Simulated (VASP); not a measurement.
# MgSe (Fm-3m) in VASP: a series of runs

MgSe is run at these levels: PBE, r2SCAN; tasks: single point.

Everything below comes from runs of VASP 6.6.1. Logs are shortened: lines on timing, memory, paths and dates and some standing lists are left out, and cuts for length are marked.

### 1 The cell of the first run

The structure is cubic, space group Fm-3m (No. 225). The conventional cell has a = 5.512 Å, b = 5.512 Å, c = 5.512 Å, α = 90.00°, β = 90.00°, γ = 90.00°. Mg (site symmetry m-3m) has 6 Se at 2.76 Å within 3.6 Å. Se (site symmetry m-3m) has 6 Mg at 2.76 Å within 3.6 Å.

### 2 Single point, PBE

Input file INCAR:

```
PREC     = Accurate       # precision mode
ENCUT    = 600            # plane-wave cutoff, eV
EDIFF    = 1E-6           # SCF threshold, eV
ISMEAR   = -1             # smearing method
SIGMA    = 0.1            # smearing width, eV
LREAL    = F              # projectors in reciprocal space
LASPH    = T              # aspherical terms in the spheres
NELM     = 120            # most SCF steps
ALGO     = Normal         # electronic algorithm
ISIF     = 2              # what is computed and relaxed
LWAVE    = F              # write WAVECAR
LCHARG   = F              # write CHGCAR
GGA      = PE             # functional
NBANDS   = 11             # bands
GGA_COMPAT= F
```

Input file KPOINTS:

```
Automatic mesh
0
Gamma
  5 5 5
```

Input file POSCAR:

```
MgSe
1.0
    0.0000000000      2.7560047602      2.7560047602
    2.7560047602      0.0000000000      2.7560047602
    2.7560047602      2.7560047602      0.0000000000
Mg Se
1 1
Direct
    0.0000000000      0.0000000000      0.0000000000
    0.5000000000      0.5000000000      0.5000000000
```

Potentials or basis: VASP PAW PBE potentials, release 64 (Mg, Se).

Run with:

```bash
$ cat potpaw_PBE.64/Mg/POTCAR potpaw_PBE.64/Se/POTCAR > POTCAR
$ mpirun -np 1 vasp_std > vasp.out
```

OUTCAR:

```text
PREC = Accurate
   ENCUT = 600
   EDIFF = 1E-6
   ISMEAR = -1
   LREAL = F
   LASPH = T
   NELM = 120
   ISIF = 2
   GGA = PE

 ion  position               nearest neighbor table
   1  0.000  0.000  0.000-   2 2.76   2 2.76   2 2.76   2 2.76   2 2.76   2 2.76
   2  0.500  0.500  0.500-   1 2.76   1 2.76   1 2.76   1 2.76   1 2.76   1 2.76

  LATTYP: Found a face centered cubic cell.
 ALAT       =     5.5120095204

  Lattice vectors:

 A1 = (   0.0000000000,   2.7560047602,   2.7560047602)
 A2 = (   2.7560047602,   0.0000000000,   2.7560047602)
 A3 = (   2.7560047602,   2.7560047602,   0.0000000000)

Analysis of symmetry for initial positions (statically):
=====================================================================
 Subroutine PRICEL returns:
 Original cell was already a primitive cell.

 Routine SETGRP: Setting up the symmetry group for a
 face centered cubic supercell.

 Subroutine GETGRP returns: Found 48 space group operations
 (whereof 48 operations were pure point group operations)
 out of a pool of 48 trial point group operations.

The static configuration has the point symmetry O_h .

Analysis of symmetry for dynamics (positions and initial velocities):
=====================================================================
 Subroutine PRICEL returns:
 Original cell was already a primitive cell.

 Routine SETGRP: Setting up the symmetry group for a
 face centered cubic supercell.

 Subroutine GETGRP returns: Found 48 space group operations
 (whereof 48 operations were pure point group operations)
 out of a pool of 48 trial point group operations.

The dynamic configuration has the point symmetry O_h .

 Subroutine INISYM returns: Found 48 space group operations
 (whereof 48 operations are pure point group operations),
 and found     1 'primitive' translations

----------------------------------------------------------------------------------------

                                     Primitive cell

  volume of cell :      41.8668

  direct lattice vectors                    reciprocal lattice vectors
     0.000000000  2.756004760  2.756004760    -0.181422038  0.181422038  0.181422038
     2.756004760  0.000000000  2.756004760     0.181422038 -0.181422038  0.181422038
     2.756004760  2.756004760  0.000000000     0.181422038  0.181422038 -0.181422038

  length of vectors
     3.897579310  3.897579310  3.897579310     0.314232187  0.314232187  0.314232187

  position of ions in fractional coordinates (direct lattice)
     0.000000000  0.000000000  0.000000000
     0.500000000  0.500000000  0.500000000

  ion indices of the primitive-cell ions
   primitive index   ion index
                 1           1
                 2           2

----------------------------------------------------------------------------------------

 KPOINTS: Automatic mesh

Automatic generation of k-mesh.
 Grid dimensions read from file:
 generate k-points for:    5    5    5

 Generating k-lattice:

  Cartesian coordinates                     Fractional coordinates (reciprocal lattice)
    -0.036284408  0.036284408  0.036284408     0.200000000  0.000000000  0.000000000
     0.036284408 -0.036284408  0.036284408     0.000000000  0.200000000  0.000000000
     0.036284408  0.036284408 -0.036284408     0.000000000  0.000000000  0.200000000

  Length of vectors
     0.062846437  0.062846437  0.062846437

  Shift w.r.t. Gamma in fractional coordinates (k-lattice)
     0.000000000  0.000000000  0.000000000

 Subroutine IBZKPT returns following result:
 ===========================================

 Found     10 irreducible k-points:

 Following reciprocal coordinates:
            Coordinates               Weight
  0.000000  0.000000  0.000000      1.000000
  0.200000  0.000000  0.000000      8.000000
  0.400000  0.000000  0.000000      8.000000
  0.200000  0.200000  0.000000      6.000000
  0.400000  0.200000  0.000000     24.000000
 -0.400000  0.200000  0.000000     24.000000
 -0.200000  0.200000  0.000000     12.000000
  0.400000  0.400000  0.000000      6.000000
 -0.400000  0.400000  0.000000     12.000000
 -0.400000  0.400000  0.200000     24.000000
   k-points           NKPTS =     10   k-points in BZ     NKDIM =     10   number of bands    NBANDS=     11
   number of dos      NEDOS =    301   number of ions     NIONS =      2
   total plane-waves  NPLWV =  32768
   dimension x,y,z NGX =    32 NGY =   32 NGZ =   32
   dimension x,y,z NGXF=    64 NGYF=   64 NGZF=   64
   ions per type =               1   1
   NGX,Y,Z   is equivalent  to a cutoff of  13.65, 13.65, 13.65 a.u.
   NGXF,Y,Z  is equivalent  to a cutoff of  27.30, 27.30, 27.30 a.u.
 SYSTEM =  unknown system
   PREC   = accura    normal or accurate (medium, high low for compatibility)
   ISTART =      0    job   : 0-new  1-cont  2-samecut
   ICHARG =      2    charge: 1-file 2-atom 10-const
   ISPIN  =      1    spin polarized calculation?
   LNONCOLLINEAR =      F non collinear calculations
   LSORBIT =      F    spin-orbit coupling
   LASPH  =      T    aspherical Exc in radial PAW
   ENCUT  =  600.0 eV  44.10 Ry    6.64 a.u.   7.78  7.78  7.78*2*pi/ulx,y,z
   NELM   =    120;   NELMIN=  2; NELMDL= -5     # of ELM steps
   EDIFF  = 0.1E-05   stopping-criterion for ELM
   LREAL  =      F    real-space projection
   EDIFFG = 0.1E-04   stopping-criterion for IOM
   NSW    =      0    number of steps for IOM
   IBRION =     -1    ionic relax: 0-MD 1-quasi-New 2-CG
   NFREE  =      0    steps in history (QN), initial steepest desc. (CG)
   ISIF   =      2    stress and relaxation
   ISYM   =      2    0-nonsym 1-usesym 2-fastsym
   POTIM  = 0.5000    time-step for ionic-motion
   TEBEG  =    0.0;   TEEND  =   0.0 temperature during run
   PSTRESS=    0.0 pullay stress
   NELECT =       8.0000    total number of electrons
   NUPDOWN=      -1.0000    fix difference up-down
   EMIN   =  10.00;   EMAX   =-10.00  energy-range for DOS
   EFERMI =   0.00;   METHOD = LEGACY
   ISMEAR =    -1;   SIGMA  =   0.10  broadening in eV -4-tet -1-fermi 0-gaus
   EFERMI_NEDOS =   21; number of points for ismear=-14 and -15
   IALGO  =     38    algorithm
   IMIX   =      4    mixing-type and parameters
     AMIX     =   0.40;   BMIX     =  1.00
     AMIX_MAG =   1.60;   BMIX_MAG =  1.00
  volume/ion in A,a.u.               =      20.93       141.27
  Fermi-wavevector in a.u.,A,eV,Ry     =   0.942935  1.781888 12.097287  0.889125
  Thomas-Fermi vector in A             =   2.070593
   LORBIT       =      0    0 simple, 1 ext, 2 COOP (PROOUT), +10 PAW based schemes
   GGA     = PE    functional components
   LHFCALC =     F    Hartree Fock is set to
   AEXX    =    0.0000 exact exchange contribution
   IVDW    =     0    specifies the selected vdW correction
   LEPSILON=     F    determine dielectric tensor
   LRPA    =     F    only Hartree local field effects (RPA)
 non-spin polarized calculation
  energy-cutoff  :      600.00
  volume of cell :       41.87
 maximum number of plane-waves:      1411
   NGX = 15   NGY = 15   NGZ = 15

 number of electron       8.0000001 magnetization

 Free energy of the ion-electron system (eV)
  ---------------------------------------------------
  ext. energy  EPLUGINS =         0.00000000
  ---------------------------------------------------
  free energy    TOTEN  =        -7.47314372 eV

  energy without entropy =       -7.47313854  energy(sigma->0) =       -7.47314113

 E-fermi :   4.0266     XC(G=0):  -9.3518

 val. band max:        2.9616280038   @ k =   0.0000   0.0000   0.0000
 cond. band min:       5.1020635242   @ k =   0.4000   0.4000   0.0000
 fundamental gap:      2.1404355204
 Fermi energy:         4.0266248371

 k-point     1 :       0.0000    0.0000    0.0000
  band No.  band energies     occupation
      1      -9.8004      2.00000
      2       2.9616      1.99995
      3       2.9616      1.99995
      4       2.9616      1.99995
      5       5.3339      0.00000
      6      10.3763      0.00000
      7      10.3763      0.00000
      8      10.3763      0.00000
      9      12.8628      0.00000
     10      12.8628      0.00000
     11      13.8927      0.00000

 k-point     2 :       0.2000    0.0000    0.0000
  band No.  band energies     occupation
      1      -9.4932      2.00000
      2       0.7020      2.00000
      3       2.7490      1.99999
      4       2.7490      1.99999
      5       6.8506      0.00000
      6      10.1675      0.00000
      7      10.3257      0.00000
      8      10.3257      0.00000
      9      11.9669      0.00000
     10      11.9669      0.00000
     11      13.0627      0.00000

 k-point     3 :       0.4000    0.0000    0.0000
  band No.  band energies     occupation
      1      -8.8809      2.00000
      2      -1.4814      2.00000
      3       2.4601      2.00000
      4       2.4601      2.00000
      5       6.8071      0.00000
      6       9.1705      0.00000
      7       9.1705      0.00000
      8      11.3671      0.00000
      9      13.4119      0.00000
     10      14.8118      0.00000
     11      14.8118      0.00000

 k-point     4 :       0.2000    0.2000    0.0000
  band No.  band energies     occupation
      1      -9.3945      2.00000
      2       0.8508      2.00000
      3       2.2365      2.00000
      4       2.2365      2.00000
      5       7.3404      0.00000
      6       8.6089      0.00000
      7       9.6486      0.00000
      8      11.8212      0.00000
      9      11.8212      0.00000
     10      13.5000      0.00000
     11      15.3289      0.00000
[... 43 lines left out ...]
 k-point     8 :       0.4000    0.4000    0.0000
  band No.  band energies     occupation
      1      -8.6119      2.00000
      2      -0.8827      2.00000
      3       1.3764      2.00000
      4       1.3764      2.00000
      5       5.1021      0.00004
      6       7.1920      0.00000
      7      13.1713      0.00000
      8      14.2029      0.00000
      9      14.2029      0.00000
     10      15.0366      0.00000
     11      19.4786      0.00000

 k-point     9 :      -0.4000    0.4000    0.0000
  band No.  band energies     occupation
      1      -8.4491      2.00000
      2      -0.8250      2.00000
      3       0.0981      2.00000
      4       1.4744      2.00000
      5       5.6451      0.00000
      6       8.4960      0.00000
      7      12.3092      0.00000
      8      13.1172      0.00000
      9      13.5381      0.00000
     10      16.3633      0.00000
     11      18.5119      0.00000

 k-point    10 :      -0.4000    0.4000    0.2000
  band No.  band energies     occupation
      1      -8.5243      2.00000
      2      -0.7513      2.00000
      3       0.2884      2.00000
      4       1.1427      2.00000
      5       7.1853      0.00000
      6       9.5150      0.00000
      7       9.5456      0.00000
      8      12.1731      0.00000
      9      14.6869      0.00000
     10      15.0303      0.00000
     11      18.2502      0.00000

------------------------ aborting loop because EDIFF is reached ----------------------------------------

  FORCE on cell =-STRESS in cart. coord.  units (eV):
  Direction    XX          YY          ZZ          XY          YZ          ZX
  --------------------------------------------------------------------------------------
  -------------------------------------------------------------------------------------
  Total       -0.0372275     -0.0372275     -0.0372275     -0.0000000     -0.0000000     -0.0000000
  in kB       -1.4246379     -1.4246379     -1.4246379     -0.0000000     -0.0000000     -0.0000000
  external PRESSURE =      -1.4246379 kB  Pullay stress =       0.0000000 kB

 VOLUME and BASIS-vectors are now :
 -----------------------------------------------------------------------------
  energy-cutoff  :      600.00
  volume of cell :       41.87
      direct lattice vectors                 reciprocal lattice vectors
     0.000000000  2.756004760  2.756004760    -0.181422038  0.181422038  0.181422038
     2.756004760  0.000000000  2.756004760     0.181422038 -0.181422038  0.181422038
     2.756004760  2.756004760  0.000000000     0.181422038  0.181422038 -0.181422038

 POSITION                                       TOTAL-FORCE (eV/Angst)
 -----------------------------------------------------------------------------------
      0.00000      0.00000      0.00000         0.000000      0.000000      0.000000
      2.75600      2.75600      2.75600         0.000000      0.000000      0.000000
 -----------------------------------------------------------------------------------
    total drift:                               -0.000000     -0.000000      0.000000

  FREE ENERGIE OF THE ION-ELECTRON SYSTEM (eV)
  ---------------------------------------------------
  free  energy   TOTEN  =        -7.4731437179 eV

  energy  without entropy=       -7.4731385429  energy(sigma->0) =       -7.47314113
```

Run time: 7.7 s. Hardware: 1 thread of Intel Xeon Platinum 8259CL at 2.50GHz (Skylake/Cascade Lake), shared host; peak memory 0.17 GiB.

What came out:

| Quantity | Value |
| --- | --- |
| Free energy | -7.4731 eV |
| Pressure | -0.1 GPa |
| Band gap on the k mesh | 2.14 eV (least direct gap 2.37 eV) |

Caveat: an odd mesh through Γ misses points on the zone boundary, where band edges can lie.

(Part 1 of 2 ends here.)
